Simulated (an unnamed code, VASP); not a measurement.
**One calculation of Al2Cu, two programs**

```
CELL_PARAMETERS angstrom
-2.96609 2.96609 2.39295
2.96609 -2.96609 2.39295
2.96609 2.96609 -2.39295
ATOMIC_POSITIONS crystal
Al 0.15960 0.65960 0.81919
Al 0.65960 0.84040 0.50000
Al 0.84040 0.34040 0.18081
Al 0.34040 0.15960 0.50000
Cu 0.75000 0.75000 0.00000
Cu 0.25000 0.25000 0.00000
```

Alike in both runs: functional LDA; k mesh 10 × 10 × 10; occupations gaussian, width 0.1 eV; no spin polarisation.

The unnamed code relaxed the structure, and its values are those at the end. VASP's run is a single point on that final structure, the one shown.

|  | VASP | unnamed code |
| --- | --- | --- |
| version | VASP 6.6.1 | unnamed code |
| potentials or method | VASP PAW LDA potentials, release 64 (Al, Cu) | scalar-relativistic, plane waves, PAW |
| plane-wave cutoff (eV) | 520 | 420 |
| valence electrons in the cell | 34 | 50 |

|  | VASP | unnamed code | unnamed code less VASP |
| --- | --- | --- | --- |
| gap on the k mesh at the Fermi level (eV) | none | none | - |
| pressure (GPa) | 0.5 | 0.0 | -0.51 |

LDA's correlation is that of Perdew and Zunger in VASP and of Perdew and Wang (1992) in the unnamed code. A gap of «none» marks a metal or a gap that the smearing closes. VASP's potentials hold 34 valence electrons a cell and the unnamed code's 50, so a difference there can come from the potentials and not from the codes.

Time and hardware:

- unnamed code: 63 s of wall time on 2 threads of an Intel Xeon Platinum 8259CL (Skylake/Cascade Lake), started by `dft run input.yaml --threads 2 --pin off --max-ram 5120MiB --backend cpu --events-out ev --progress --plain --runs-dir out`.

Each run was timed once on a shared host, so it is rough. The unnamed code's time covers its whole relaxation, of 7 steps. The unnamed code was a development build. These times show the scale of the cost.
